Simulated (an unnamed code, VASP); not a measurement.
# One calculation of P, two programs

```xyz
4
Lattice="1.6609 -5.0987 0.0000 1.6609 5.0987 0.0000 0.0000 0.0000 4.1617" Properties=species:S:1:pos:R:3 pbc="T T T"
P     1.6609   -4.0134    0.2987
P     1.6609   -1.0852    2.3795
P     1.6609    4.0134    3.8630
P     1.6609    1.0852    1.7821
```

Alike in both runs: functional PBE; dispersion D3(BJ); k mesh 12 × 12 × 8; occupations gaussian, width 0.01 eV; no spin polarisation.

The unnamed code relaxed the structure, and its values are those at the end. VASP's run is a single point on that final structure, the one shown.

```csv
,VASP,unnamed code
version,VASP 6.6.1,unnamed code
potentials or method,"VASP PAW PBE potentials, release 64 (P)","scalar-relativistic, plane waves, PAW"
plane-wave cutoff (eV),520,420
valence electrons in the cell,20,20
```

```tsv
	VASP	unnamed code	unnamed code less VASP
gap on the k mesh at the Fermi level (eV)	none	none	-
pressure (GPa)	-0.4	0.0	+0.35
rms of the force components (eV/Å)	0.035	0.002	-0.0331
```

A gap of «none» marks a metal or a gap that the smearing closes.

How long it took:

|  | unnamed code | VASP |
| --- | --- | --- |
| wall time | 237 s | not given |
| run on | 1 thread | 1 core |
| processor | Intel Xeon at 2.5 GHz (Skylake/Cascade Lake) | Intel Xeon 6975P-C (Granite Rapids) |
| launch command | `dft run input.yaml --threads 1 --pin off --max-ram 2560MiB --backend cpu --events-out ev --progress --plain --runs-dir out` | `mpirun -np 1 vasp_std > vasp.out` |

Each run was timed once on a shared host, so it is rough. The unnamed code's time covers its whole relaxation, of 8 steps. The unnamed code was a development build.
